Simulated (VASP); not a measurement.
Set up this calculation in VASP 6.6.1, as the native input.

| Quantity | Value |
| --- | --- |
| Task | relaxation of cell and atoms |
| Functional | PBE |
| Potentials or basis | VASP PAW PBE potentials, release 64 (Sc_sv, F) |
| Cutoff | 600 eV |
| k mesh | 6 × 6 × 5 |
| Occupations | gaussian, width 0.2 eV |
| Spin | no spin polarisation |
| Dipole correction | no |
| Further INCAR settings | ALGO = Normal; EDIFF = 1e-07; IBRION = 2; EDIFFG = -0.08; NSW = 36; ISIF = 3 |

The structure of ScF lies in POSCAR:

```
ScF
1.0
    2.0856052000     -2.1779206800      0.0000000000
    2.0856052000      2.1779206800      0.0000000000
    0.0000000000      0.0000000000      3.9063067400
Sc F
1 1
Direct
    0.5000000000      0.5000000000      0.5000000000
    0.0000000000      0.0000000000      0.5000000000
```

The cell was generated, and may not be a known phase.

The input as run:

INCAR

```
SYSTEM = ScF
ALGO = Normal ; EDIFF = 1E-7
EDIFFG = -0.08 ; ENCUT = 600
GGA = PE ; GGA_COMPAT = .FALSE.
IBRION = 2 ; ISIF = 3
ISMEAR = 0 ; LASPH = .TRUE.
LCHARG = .FALSE. ; LREAL = .FALSE.
LWAVE = .FALSE. ; NELM = 120
NELMIN = 4 ; NSW = 36
PREC = Accurate ; SIGMA = 0.2
```

KPOINTS

```
k-points
0
G
  6 6 5
  0 0 0
```

Potentials or basis: VASP PAW PBE potentials, release 64 (Sc_sv, F).

The run is started by

```console
$ cat potpaw_PBE.64/Sc_sv/POTCAR potpaw_PBE.64/F/POTCAR > POTCAR
$ mpirun -np 1 vasp_std > vasp.out
```

Results of the run:

```
Relaxed volume                        : 16.09 Å³/atom
Relaxed cell                          : a = 3.165 Å, b = 3.165 Å, c = 3.213 Å, α = 90.00°, β = 90.00°, γ = 89.92°
Space group after relaxing (to 0.1 Å) : P4/mmm (No. 123)
Energy gained by relaxing             : 167.5 meV/atom
Ionic steps                           : 11
Pressure after relaxing               : 0.1 GPa
Band gap on the k mesh                : zero (bands 9 and 10 overlap by 1.67 eV)
```

Caveat: a cell axis changed by over 15 % at a fixed basis, so the end point is rough.

Wall time 70 s on 1 thread of Intel Xeon 8481C, with other jobs on the host, peak memory 0.17 GiB.
